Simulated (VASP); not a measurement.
# BaLu2Sn2 (I4/mmm) in VASP: notebook

Runs on BaLu2Sn2. Level: PBE. Tasks: single point.

Everything below comes from runs of VASP 6.6.1. Logs are shortened: lines on timing, memory, paths and dates and some standing lists are left out, and cuts for length are marked.

## Step 1: The cell of the first run

It takes space group I4/mmm (No. 139, tetragonal). The conventional cell has a = 4.872 Å, b = 4.872 Å, c = 11.496 Å, α = 90.00°, β = 90.00°, γ = 90.00°. Within 4.9 Å of Ba (site symmetry 4/mmm) lie 10 Sn at 3.73 to 4.32 Å and 8 Lu at 3.77 Å and 4 Ba at 4.87 Å. Lu (site symmetry -4m2) has 4 Sn at 2.83 Å and 4 Lu at 3.44 Å and 4 Ba at 3.77 Å within 3.8 Å. Within 3.8 Å of Sn (site symmetry 4mm) lie 4 Lu at 2.83 Å and 1 Sn at 2.85 Å and 4 Ba at 3.73 Å.

## Step 2: Single point, PBE

INCAR reads:

```
PREC = Accurate
ENCUT = 600
EDIFF = 1E-6
ISMEAR = -1
SIGMA = 0.1
LREAL = F
LASPH = T
NELM = 120
ALGO = Normal
ISIF = 2
LWAVE = F
LCHARG = F
GGA = PE
NBANDS = 52
GGA_COMPAT = F
```

KPOINTS reads:

```
Automatic mesh
0
Gamma
  4 4 4
```

POSCAR reads:

```
BaLu2Sn2
1.0
    0.0000000000      4.8719510000      0.0000000000
    4.8719510000      0.0000000000      0.0000000000
    2.4359750000      2.4359750000     -5.7480910000
Ba Lu Sn
1 2 2
Direct
    0.0000000000      0.0000000000      0.0000000000
    0.7500000000      0.2500000000      0.5000000000
    0.2500000000      0.7500000000      0.5000000000
    0.3760000000      0.3760000000      0.2480000000
    0.6240000000      0.6240000000      0.7520000000
```

Potentials or basis: VASP PAW PBE potentials, release 64 (Ba_sv, Lu, Sn_d).

The run is started by

```bash
cat potpaw_PBE.64/Ba_sv/POTCAR potpaw_PBE.64/Lu/POTCAR potpaw_PBE.64/Sn_d/POTCAR > POTCAR
mpirun -np 1 vasp_std > vasp.out
```

OUTCAR:

```text
PREC = Accurate
   ENCUT = 600
   EDIFF = 1E-6
   ISMEAR = -1
   LREAL = F
   LASPH = T
   NELM = 120
   ISIF = 2
   GGA = PE

 ion  position               nearest neighbor table
   1  0.000  0.000  0.000-   4 3.73   5 3.73   5 3.73   5 3.73   4 3.73   4 3.73   5 3.73   4 3.73
                             3 3.77   2 3.77   3 3.77   2 3.77   2 3.77   3 3.77   3 3.77   2 3.77
   2  0.750  0.250  0.500-   4 2.83   5 2.83   4 2.83   5 2.83   3 3.44   3 3.44   3 3.44   3 3.44
                             1 3.77   1 3.77   1 3.77   1 3.77
   3  0.250  0.750  0.500-   4 2.83   5 2.83   4 2.83   5 2.83   2 3.44   2 3.44   2 3.44   2 3.44
                             1 3.77   1 3.77   1 3.77   1 3.77
   4  0.376  0.376  0.248-   2 2.83   3 2.83   3 2.83   2 2.83   5 2.85   1 3.73   1 3.73   1 3.73
                             1 3.73
   5  0.624  0.624  0.752-   2 2.83   3 2.83   3 2.83   2 2.83   4 2.85   1 3.73   1 3.73   1 3.73
                             1 3.73

  LATTYP: Found a body centered tetragonal cell.
 ALAT       =     4.8719510000
 C/A-ratio  =     2.3596669999

  Lattice vectors:

 A1 = (  -2.4359750000,   2.4359760000,   5.7480910000)
 A2 = (   2.4359760000,  -2.4359750000,   5.7480910000)
 A3 = (   2.4359750000,   2.4359750000,  -5.7480910000)

Analysis of symmetry for initial positions (statically):
=====================================================================
 Subroutine PRICEL returns:
 Original cell was already a primitive cell.

 Routine SETGRP: Setting up the symmetry group for a
 body centered tetragonal supercell.

 Subroutine GETGRP returns: Found 16 space group operations
 (whereof 16 operations were pure point group operations)
 out of a pool of 16 trial point group operations.

The static configuration has the point symmetry D_4h.

Analysis of symmetry for dynamics (positions and initial velocities):
=====================================================================
 Subroutine PRICEL returns:
 Original cell was already a primitive cell.

 Routine SETGRP: Setting up the symmetry group for a
 body centered tetragonal supercell.

 Subroutine GETGRP returns: Found 16 space group operations
 (whereof 16 operations were pure point group operations)
 out of a pool of 16 trial point group operations.

The dynamic configuration has the point symmetry D_4h.

 Subroutine INISYM returns: Found 16 space group operations
 (whereof 16 operations are pure point group operations),
 and found     1 'primitive' translations

----------------------------------------------------------------------------------------

                                     Primitive cell

  volume of cell :     136.4362

  direct lattice vectors                    reciprocal lattice vectors
     0.000000000  4.871951000  0.000000000     0.000000000  0.205256580  0.086985383
     4.871951000  0.000000000  0.000000000     0.205256580  0.000000000  0.086985383
     2.435975000  2.435975000 -5.748091000     0.000000000  0.000000000 -0.173970802

  length of vectors
     4.871951000  4.871951000  6.701380346     0.222927613  0.222927613  0.173970802

  position of ions in fractional coordinates (direct lattice)
     0.000000000  0.000000000  0.000000000
     0.750000000  0.250000000  0.500000000
     0.250000000  0.750000000  0.500000000
     0.376000000  0.376000000  0.248000000
     0.624000000  0.624000000  0.752000000

  ion indices of the primitive-cell ions
   primitive index   ion index
                 1           1
                 2           2
                 3           3
                 4           4
                 5           5

----------------------------------------------------------------------------------------

 KPOINTS: Automatic mesh

Automatic generation of k-mesh.
 Grid dimensions read from file:
 generate k-points for:    4    4    4

 Generating k-lattice:

  Cartesian coordinates                     Fractional coordinates (reciprocal lattice)
     0.000000000  0.051314145  0.021746346     0.250000000  0.000000000 -0.000000000
     0.051314145  0.000000000  0.021746346     0.000000000  0.250000000 -0.000000000
     0.000000000  0.000000000 -0.043492700     0.000000000  0.000000000  0.250000000

  Length of vectors
     0.055731903  0.055731903  0.043492700

  Shift w.r.t. Gamma in fractional coordinates (k-lattice)
     0.000000000  0.000000000  0.000000000

 Subroutine IBZKPT returns following result:
 ===========================================

 Found     13 irreducible k-points:

 Following reciprocal coordinates:
            Coordinates               Weight
  0.000000  0.000000  0.000000      1.000000
  0.250000  0.000000  0.000000      8.000000
  0.500000  0.000000  0.000000      4.000000
  0.250000  0.250000  0.000000      8.000000
  0.500000  0.250000  0.000000     16.000000
 -0.250000  0.250000  0.000000      4.000000
  0.500000  0.500000  0.000000      2.000000
  0.000000  0.000000  0.250000      2.000000
  0.500000  0.000000  0.250000      4.000000
 -0.250000  0.000000  0.250000      8.000000
  0.500000  0.500000  0.250000      2.000000
 -0.250000 -0.250000  0.250000      4.000000
  0.000000  0.000000  0.500000      1.000000
   k-points           NKPTS =     13   k-points in BZ     NKDIM =     13   number of bands    NBANDS=     52
   number of dos      NEDOS =    301   number of ions     NIONS =      5
   total plane-waves  NPLWV =  86400
   dimension x,y,z NGX =    40 NGY =   40 NGZ =   54
   dimension x,y,z NGXF=    80 NGYF=   80 NGZF=  108
   ions per type =               1   2   2
   NGX,Y,Z   is equivalent  to a cutoff of  13.65, 13.65, 13.40 a.u.
   NGXF,Y,Z  is equivalent  to a cutoff of  27.30, 27.30, 26.79 a.u.
 SYSTEM =  unknown system
   PREC   = accura    normal or accurate (medium, high low for compatibility)
   ISTART =      0    job   : 0-new  1-cont  2-samecut
   ICHARG =      2    charge: 1-file 2-atom 10-const
   ISPIN  =      1    spin polarized calculation?
   LNONCOLLINEAR =      F non collinear calculations
   LSORBIT =      F    spin-orbit coupling
   LASPH  =      T    aspherical Exc in radial PAW
   ENCUT  =  600.0 eV  44.10 Ry    6.64 a.u.   9.73  9.73 13.38*2*pi/ulx,y,z
   NELM   =    120;   NELMIN=  2; NELMDL= -5     # of ELM steps
   EDIFF  = 0.1E-05   stopping-criterion for ELM
   LREAL  =      F    real-space projection
   EDIFFG = 0.1E-04   stopping-criterion for IOM
   NSW    =      0    number of steps for IOM
   IBRION =     -1    ionic relax: 0-MD 1-quasi-New 2-CG
   NFREE  =      0    steps in history (QN), initial steepest desc. (CG)
   ISIF   =      2    stress and relaxation
   ISYM   =      2    0-nonsym 1-usesym 2-fastsym
   POTIM  = 0.5000    time-step for ionic-motion
   TEBEG  =    0.0;   TEEND  =   0.0 temperature during run
   PSTRESS=    0.0 pullay stress
   NELECT =      88.0000    total number of electrons
   NUPDOWN=      -1.0000    fix difference up-down
   EMIN   =  10.00;   EMAX   =-10.00  energy-range for DOS
   EFERMI =   0.00;   METHOD = LEGACY
   ISMEAR =    -1;   SIGMA  =   0.10  broadening in eV -4-tet -1-fermi 0-gaus
   EFERMI_NEDOS =   21; number of points for ismear=-14 and -15
   IALGO  =     38    algorithm
   IMIX   =      4    mixing-type and parameters
     AMIX     =   0.40;   BMIX     =  1.00
     AMIX_MAG =   1.60;   BMIX_MAG =  1.00
  volume/ion in A,a.u.               =      27.29       184.14
  Fermi-wavevector in a.u.,A,eV,Ry     =   1.414466  2.672954 27.221374  2.000715
  Thomas-Fermi vector in A             =   2.536005
   LORBIT       =      0    0 simple, 1 ext, 2 COOP (PROOUT), +10 PAW based schemes
   GGA     = PE    functional components
   LHFCALC =     F    Hartree Fock is set to
   AEXX    =    0.0000 exact exchange contribution
   IVDW    =     0    specifies the selected vdW correction
   LEPSILON=     F    determine dielectric tensor
   LRPA    =     F    only Hartree local field effects (RPA)
 non-spin polarized calculation
  energy-cutoff  :      600.00
  volume of cell :      136.44
 maximum number of plane-waves:      4580
 NGX is ok and might be reduce to    40

 number of electron      87.9999987 magnetization

 Free energy of the ion-electron system (eV)
  ---------------------------------------------------
  ext. energy  EPLUGINS =         0.00000000
  ---------------------------------------------------
  free energy    TOTEN  =       -19.77189544 eV

  energy without entropy =      -19.67183154  energy(sigma->0) =      -19.72186349

 E-fermi :   5.1408     XC(G=0): -10.5095

 val. band max:        5.0925845127   @ k =  -0.2500   0.2500   0.0000
 cond. band min:       5.1778133059   @ k =  -0.2500   0.2500   0.0000
 fundamental gap:      0.0852287932
 Fermi energy:         5.1407509280

 k-point     1 :       0.0000    0.0000    0.0000
  band No.  band energies     occupation
      1     -50.9296      2.00000
      2     -50.9080      2.00000
      3     -22.4613      2.00000
      4     -21.7990      2.00000
      5     -21.7990      2.00000
      6     -21.7394      2.00000
[... 44 lines left out ...]
     51       8.9368      0.00000
     52       9.3314      0.00000

 k-point     2 :       0.2500    0.0000    0.0000
  band No.  band energies     occupation
      1     -50.9264      2.00000
      2     -50.9112      2.00000
      3     -22.4620      2.00000
      4     -21.7635      2.00000
      5     -21.7609      2.00000
      6     -21.7260      2.00000
[... 44 lines left out ...]
     51       8.2973      0.00000
     52       8.5381      0.00000

 k-point     3 :       0.5000    0.0000    0.0000
  band No.  band energies     occupation
      1     -50.9188      2.00000
      2     -50.9188      2.00000
      3     -22.4625      2.00000
      4     -21.7046      2.00000
      5     -21.6998      2.00000
      6     -21.6733      2.00000
[... 44 lines left out ...]
     51       8.3348      0.00000
     52       8.8240      0.00000

 k-point     4 :       0.2500    0.2500    0.0000
  band No.  band energies     occupation
      1     -50.9242      2.00000
      2     -50.9134      2.00000
      3     -22.4632      2.00000
      4     -21.8150      2.00000
      5     -21.7149      2.00000
      6     -21.6889      2.00000
[... 44 lines left out ...]
     51       8.4972      0.00000
     52       8.9533      0.00000

 k-point     5 :       0.5000    0.2500    0.0000
  band No.  band energies     occupation
      1     -50.9187      2.00000
      2     -50.9187      2.00000
      3     -22.4602      2.00000
      4     -21.7864      2.00000
      5     -21.7806      2.00000
      6     -21.7021      2.00000
[... 44 lines left out ...]
     51       8.8537      0.00000
     52       9.0059      0.00000

 k-point     6 :      -0.2500    0.2500    0.0000
  band No.  band energies     occupation
      1     -50.9242      2.00000
      2     -50.9134      2.00000
      3     -22.4589      2.00000
      4     -21.8167      2.00000
      5     -21.7195      2.00000
      6     -21.6893      2.00000
[... 44 lines left out ...]
     51       8.2118      0.00000
     52       8.4099      0.00000

 k-point     7 :       0.5000    0.5000    0.0000
  band No.  band energies     occupation
      1     -50.9187      2.00000
      2     -50.9187      2.00000
      3     -22.4579      2.00000
      4     -21.8344      2.00000
      5     -21.8257      2.00000
      6     -21.7005      2.00000
[... 44 lines left out ...]
     51       9.1321      0.00000
     52       9.5119      0.00000

 k-point     8 :       0.0000    0.0000    0.2500
  band No.  band energies     occupation
      1     -50.9296      2.00000
      2     -50.9080      2.00000
      3     -22.4701      2.00000
      4     -21.7991      2.00000
      5     -21.7991      2.00000
      6     -21.7289      2.00000
[... 44 lines left out ...]
     51       8.6574      0.00000
     52       8.8495      0.00000

 k-point     9 :       0.5000    0.0000    0.2500
  band No.  band energies     occupation
      1     -50.9188      2.00000
      2     -50.9188      2.00000
      3     -22.4625      2.00000
      4     -21.7041      2.00000
      5     -21.7004      2.00000
      6     -21.6732      2.00000
[... 44 lines left out ...]
     51       8.3101      0.00000
     52       8.7050      0.00000

 k-point    10 :      -0.2500    0.0000    0.2500
  band No.  band energies     occupation
      1     -50.9264      2.00000
      2     -50.9112      2.00000
      3     -22.4706      2.00000
      4     -21.7629      2.00000
      5     -21.7611      2.00000
      6     -21.7152      2.00000
[... 44 lines left out ...]
     51       8.8345      0.00000
     52       9.0094      0.00000

 k-point    11 :       0.5000    0.5000    0.2500
  band No.  band energies     occupation
      1     -50.9187      2.00000
      2     -50.9187      2.00000
      3     -22.4579      2.00000
      4     -21.8346      2.00000
      5     -21.8255      2.00000
      6     -21.7000      2.00000
[... 44 lines left out ...]
     51       8.9898      0.00000
     52       9.0768      0.00000

 k-point    12 :      -0.2500   -0.2500    0.2500
  band No.  band energies     occupation
      1     -50.9242      2.00000
      2     -50.9134      2.00000
      3     -22.4675      2.00000
      4     -21.8135      2.00000
      5     -21.7094      2.00000
      6     -21.6885      2.00000
[... 44 lines left out ...]
     51       8.4088      0.00000
     52       8.8940      0.00000

 k-point    13 :       0.0000    0.0000    0.5000
  band No.  band energies     occupation
      1     -50.9296      2.00000
      2     -50.9080      2.00000
      3     -22.4787      2.00000
      4     -21.7992      2.00000
      5     -21.7992      2.00000
      6     -21.7187      2.00000
[... 44 lines left out ...]
     51       8.6906      0.00000
     52       8.8413      0.00000

------------------------ aborting loop because EDIFF is reached ----------------------------------------

  FORCE on cell =-STRESS in cart. coord.  units (eV):
  Direction    XX          YY          ZZ          XY          YZ          ZX
  --------------------------------------------------------------------------------------
  -------------------------------------------------------------------------------------
  Total       12.0476946     12.0476946     14.8010716      0.0000000      0.0000013      0.0000013
  in kB      141.4767502    141.4767502    173.8098095      0.0000000      0.0000151      0.0000151
  external PRESSURE =     152.2544366 kB  Pullay stress =       0.0000000 kB

 VOLUME and BASIS-vectors are now :
 -----------------------------------------------------------------------------
  energy-cutoff  :      600.00
  volume of cell :      136.44
      direct lattice vectors                 reciprocal lattice vectors
     0.000000000  4.871951000  0.000000000     0.000000000  0.205256580  0.086985383
     4.871951000  0.000000000  0.000000000     0.205256580  0.000000000  0.086985383
     2.435975000  2.435975000 -5.748091000     0.000000000  0.000000000 -0.173970802

 POSITION                                       TOTAL-FORCE (eV/Angst)
 -----------------------------------------------------------------------------------
      0.00000      0.00000      0.00000         0.000000      0.000000      0.000000
      2.43598      4.87195     -2.87405        -0.000000     -0.000000      0.000000
      4.87195      2.43598     -2.87405         0.000000      0.000000      0.000000
      2.43598      2.43598     -1.42553         0.000000      0.000000      1.316942
      4.87195      4.87195     -4.32256        -0.000000     -0.000000     -1.316942
 -----------------------------------------------------------------------------------
    total drift:                                0.000000      0.000000     -0.000000

  FREE ENERGIE OF THE ION-ELECTRON SYSTEM (eV)
  ---------------------------------------------------
  free  energy   TOTEN  =       -19.7718954426 eV

  energy  without entropy=      -19.6718315407  energy(sigma->0) =      -19.72186349
```

Run time: 2 min. Hardware: 1 thread of Intel Xeon (Emerald Rapids), shared host; peak memory 0.36 GiB.

What came out:

```yaml
Free_energy: -19.7719 eV
Pressure: 15.2 GPa
Largest_force: 1.317 eV/Å
Band_gap_on_the_k_mesh: zero (bands 44 and 45 overlap by 0.30 eV)
```

Forces on the atoms (eV/Å):
```
Ba   0.000  0.000  0.000
Lu   0.000  0.000  0.000
Lu   0.000  0.000  0.000
Sn   0.000  0.000  1.317
Sn   0.000  0.000 -1.317
```

Stress tensor (GPa, compression positive):
```
14.15  0.00  0.00
 0.00 14.15  0.00
 0.00  0.00 17.38
```

Caveat: the cell stands under pressure; spin-orbit coupling is left out, which moves the levels of the heavy elements; forces of over 1 eV/Å act on the atoms, so gaps and moduli don't describe the material at rest.

## Step 3: Single point, PBE

INCAR reads:

```
SYSTEM = BaLu2Sn2
ALGO = Normal
EDIFF = 1E-6
ENCUT = 600
GGA = PE
GGA_COMPAT = .FALSE.
ISIF = 2
ISMEAR = -1
LASPH = .TRUE.
LCHARG = .FALSE.
LREAL = .FALSE.
LWAVE = .FALSE.
NBANDS = 52
NELM = 120
PREC = Accurate
SIGMA = 0.1
```

KPOINTS reads:

```
k-points
0
G
  4 4 4
  0 0 0
```

POSCAR is that of step 2.

Potentials or basis: VASP PAW PBE potentials, release 64 (Ba_sv, Lu, Sn_d).

The run is started by

```bash
cat potpaw_PBE.64/Ba_sv/POTCAR potpaw_PBE.64/Lu/POTCAR potpaw_PBE.64/Sn_d/POTCAR > POTCAR
mpirun -np 1 vasp_std > vasp.out
```

It took 2.1 min on 1 thread of Intel Xeon (Emerald Rapids), shared host; peak memory 0.35 GiB.

Results (log left out):

| Property | Result |
| --- | --- |
| Free energy | -19.7719 eV |
| Pressure | 15.2 GPa |
| Largest force | 1.317 eV/Å |
| Band gap on the k mesh | zero (bands 44 and 45 overlap by 0.30 eV) |

Forces on the atoms (eV/Å):
```
Ba   0.000  0.000  0.000
Lu   0.000  0.000  0.000
Lu   0.000  0.000  0.000
Sn   0.000  0.000  1.317
Sn   0.000  0.000 -1.317
```

Stress tensor (GPa, compression positive):
```
14.15  0.00  0.00
 0.00 14.15  0.00
 0.00  0.00 17.38
```

Levels at points of the mesh, in eV from the Fermi level:
| k point | band 42 | band 43 | band 44 | band 45 | band 46 | band 47 |
| --- | --- | --- | --- | --- | --- | --- |
| (0.00, 0.00, 0.00) | -0.45 | -0.45 | -0.29 | -0.18 | 0.71 | 1.32 |
| (0.50, 0.00, 0.00) | -1.12 | -0.67 | -0.65 | 0.60 | 1.23 | 1.51 |
| (0.50, 0.50, 0.00) | -1.24 | -0.63 | -0.20 | 0.46 | 0.72 | 1.18 |
| (0.00, 0.00, 0.50) | -0.90 | -0.90 | -0.53 | -0.27 | -0.07 | 1.35 |

Caveat: the cell stands under pressure; spin-orbit coupling is left out, which moves the levels of the heavy elements; forces of over 1 eV/Å act on the atoms, so gaps and moduli don't describe the material at rest.

The gap in the log of VASP goes by the Fermi energy; the results here count the filled bands.